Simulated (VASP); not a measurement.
A run of VASP 6.6.1 is set up as follows.

File INCAR:

```
SYSTEM = Ge
ALGO     = Normal         ! electronic algorithm
EDIFF    = 1E-7           ! SCF threshold, eV
ENCUT    = 520            ! plane-wave cutoff, eV
GGA      = PE             ! functional
ISIF     = 2              ! what is computed and relaxed
ISMEAR   = -1             ! smearing method
LASPH    = .TRUE.         ! aspherical terms in the spheres
LCHARG   = .FALSE.        ! write CHGCAR
LREAL    = .FALSE.        ! projectors in reciprocal space
LWAVE    = .FALSE.        ! write WAVECAR
NBANDS   = 21             ! bands
NELM     = 100            ! most SCF steps
PREC     = Accurate       ! precision mode
SIGMA    = 0.05           ! smearing width, eV
```

File KPOINTS:

```
k-points
0
G
  11 11 11
  0 0 0
```

Contents of POSCAR:

```
Ge
1.0
    0.0000000000      2.8516016542      2.8516016542
    2.8516016542      0.0000000000      2.8516016542
    2.8516016542      2.8516016542      0.0000000000
Ge
2
Direct
    0.0000000000      0.0000000000      0.0000000000
    0.2500000000      0.2500000000      0.2500000000
```

Potentials or basis: VASP PAW PBE potentials, release 64 (Ge_d).

Command:

```bash
$ cat potpaw_PBE.64/Ge_d/POTCAR > POTCAR
$ mpirun -np 1 vasp_std > vasp.out
```

**Question.** Predict the band gap on the k mesh.

**Answer.** Zero (filled and empty bands touch).

**Question.** What does it give for the pressure?

**Answer.** 1.8 GPa.

Cost: the PBE single point behind this (2 atoms in its input) took 24 s on one MPI rank of Intel Xeon 6975P-C (Granite Rapids). The host was shared with other jobs, which can slow a run.
